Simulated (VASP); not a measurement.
Input of a VASP 6.6.1 run:

The input INCAR:

```
PREC = Accurate
ENCUT = 600
EDIFF = 1E-6
ISMEAR = -1
SIGMA = 0.05
LREAL = False
LASPH = True
NELM = 200
ALGO = Normal
ISIF = 2
LWAVE = False
LCHARG = True
ISPIN = 2
MAGMOM = 0 5.5
LORBIT = 11
LMAXMIX = 6
GGA = PE
LELF = True
LVHAR = True
NBANDS = 24
GGA_COMPAT = False
```

KPOINTS

```
regular mesh
0
Gamma
  9 9 5
```

Contents of POSCAR:

```
PmHf
1.0
    3.3746633477      0.0000000000      0.0000000000
   -1.6873316738      2.9225441883      0.0000000000
    0.0000000000      0.0000000000      5.5527590000
Hf Pm
1 1
Direct
    0.3333333333      0.6666666667      0.5000000000
    0.0000000000      0.0000000000      0.0000000000
```

Potentials or basis: VASP PAW PBE potentials, release 64 (Hf_pv, Pm).

Launch:

```sh
$ cat potpaw_PBE.64/Hf_pv/POTCAR potpaw_PBE.64/Pm/POTCAR > POTCAR
$ mpirun -np 1 vasp_std > vasp.out
```

Question: Predict the site moments.

Answer: Hf +0.05; Pm +4.50 μB.

Question: What does it give for the net moment?

Answer: 5.12 μB per cell.

Question: Predict the pressure.

Answer: -2.4 GPa.

Stress tensor (GPa, compression positive):
```
-3.04  0.00  0.00
 0.00 -3.04  0.00
 0.00  0.00 -1.06
```

Caveat: the magnetic or orbital state may not be the lowest. The state reached can hang on the start; a lower one may exist.

Cost: the PBE single point behind this (2 atoms in its input) took 6 min of wall time on one MPI rank of Intel Xeon 8481C. The host was shared, so the time is rough.
